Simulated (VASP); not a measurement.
Here is a VASP 6.6.1 calculation.

File INCAR:

```
PREC = Accurate
ENCUT = 520
EDIFF = 1E-6
ISMEAR = 0
SIGMA = 0.1
LREAL = F
LASPH = T
NELM = 120
ALGO = Normal
ISIF = 2
LWAVE = F
LCHARG = T
GGA = PS
LELF = T
LVHAR = T
NBANDS = 98
GGA_COMPAT = F
```

KPOINTS

```
regular mesh
0
Gamma
  1 1 1
```

POSCAR

```
LuB2Os3
1.0
    6.4477588447      0.0000000000      0.0000000000
    0.0000000000      6.4477588447      0.0000000000
    0.0000000000      0.0000000000      6.4477588447
B Lu Os
6 3 9
Direct
    0.0488782238      0.9838446432      0.0472951932
    0.8492059228      0.1644818030      0.5001989184
    0.8829029027      0.5190904438      0.1607913734
    0.5625450777     -0.0277561559      0.2449662027
    0.1363822719      0.2743376486      0.1072321432
    0.7175111712      0.6552295304      0.6521690872
    0.1781611297      0.9457282983      0.4483139133
    0.4444352013      0.9057874435      0.9091807155
    0.3456380820      0.3863581223      0.6835440199
    0.7062702110      0.4087911883      0.9113538737
    0.0114647588      0.7012472254      0.8683797169
    0.5909563450      0.6380102139      0.3481929232
    0.8219626583      0.1575434231      0.2257142420
    0.9703993513      0.4768638335      0.5447384253
    0.9498653947      0.1368259920      0.8042172676
    0.6375274105      0.9456758770      0.5691928139
    0.1948779460      0.6033905879      0.1890233536
    0.4451615002      0.2924887617      0.2342086664
```

Potentials or basis: VASP PAW PBE potentials, release 64 (B, Lu, Os).

The run is started by

```bash
$ cat potpaw_PBE.64/B/POTCAR potpaw_PBE.64/Lu/POTCAR potpaw_PBE.64/Os/POTCAR > POTCAR
$ mpirun -np 1 vasp_gam > vasp.out
```

Question: What does it give for the largest force?

Answer: 6.518 eV/Å.

Question: Estimate the pressure.

Answer: -2.0 GPa.

Forces on the atoms (eV/Å):
```
B    0.440 -1.540  2.625
B    2.733  1.439  5.740
B   -0.912 -0.248  0.992
B   -0.948 -1.407  1.602
B    0.534 -0.491  0.514
B    0.030 -1.169  0.917
Lu  -0.293  0.153 -0.221
Lu  -0.588  0.020  1.984
Lu   0.318  0.866  0.027
Os   1.131  1.481 -0.794
Os  -0.661  1.666  0.768
Os   0.577 -1.611 -2.008
Os   0.611 -0.186 -5.988
Os  -1.016 -0.088 -1.655
Os  -0.298 -0.743 -1.353
Os  -1.038  2.549 -1.398
Os   0.683 -0.494 -0.662
Os  -1.302 -0.197 -1.092
```

Caveat: the k points lie up to 0.97 Å⁻¹ apart, too coarse for converged energies and pressures of a metal; the PAW data sets were made with another functional, which shifts forces and pressure a little.

Cost: the PBEsol single point behind this (18 atoms in its input) took 97 s (wall time) on one MPI rank of Intel Xeon 8481C. The host was shared with other jobs, which can slow a run.
